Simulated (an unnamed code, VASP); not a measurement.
**MoSeS in VASP and in the unnamed code**

```
Mo S Se
1.0
     3.25254    0.00000    0.00000
    -1.62627    2.81678    0.00000
     0.00000    0.00000   30.29136
Mo S Se
1 1 1
Direct
  0.00000 0.00000 0.29962
  0.33333 0.66667 0.34954
  0.66667 0.33333 0.24218
```

Alike in both runs: task single point; functional r2SCAN; k mesh 12 × 12 × 1; occupations fermi-dirac, width 0.02 eV; no spin polarisation.

|  | VASP | unnamed code |
| --- | --- | --- |
| version | VASP 6.6.1 | unnamed code |
| potentials or method | VASP PAW PBE potentials, release 64 (Mo_sv, S, Se) | plane waves, PAW |
| plane-wave cutoff (eV) | 520 | 500 |
| valence electrons in the cell | 26 | 36 |

The unnamed code gave:

```
rms of the force components (eV/Å) : 0.001
```

Problem. Which values does VASP return?

Solution. rms of the force components (eV/Å): 0.013.

VASP's potentials were made for PBE, not for r2SCAN. Atom by atom the forces differ by 0.014 eV/Å (rms over components). VASP's potentials hold 26 valence electrons a cell and the unnamed code's 36, so a difference there can come from the potentials and not from the codes.
